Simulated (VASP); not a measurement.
A run of VASP 6.6.1:

The input INCAR:

```
SYSTEM = Pb
  ALGO = Normal
  EDIFF = 1E-7
  EDIFFG = -0.002
  ENCUT = 500
  GGA = PE
  GGA_COMPAT = .False.
  IBRION = 2
  ISIF = 3
  ISMEAR = 0
  IVDW = 12
  LASPH = .True.
  LCHARG = .False.
  LREAL = .False.
  LWAVE = .False.
  NELM = 120
  NELMIN = 4
  NSW = 100
  PREC = Accurate
  SIGMA = 0.1
```

KPOINTS

```
k-points
0
Gamma
  14 14 14
  0 0 0
```

The input POSCAR:

```
Pb
1.0
    0.0000000000      2.4750200000      2.4750200000
    2.4750200000      0.0000000000      2.4750200000
    2.4750200000      2.4750200000      0.0000000000
Pb
1
Direct
    0.0000000000      0.0000000000      0.0000000000
```

Potentials or basis: VASP PAW PBE potentials, release 64 (Pb_d).

The run is started by

```console
$ cat potpaw_PBE.64/Pb_d/POTCAR > POTCAR
$ mpirun -np 1 vasp_std > vasp.out
```

Hardware: 1 thread of Intel Xeon 8481C (shared host).

Q: How long does it take, and how much memory?

A: It took 80 s on 1 thread of Intel Xeon 8481C, on a shared host, peak memory 0.19 GiB. Counts: scf iterations 23, k points 104, ion steps 3.
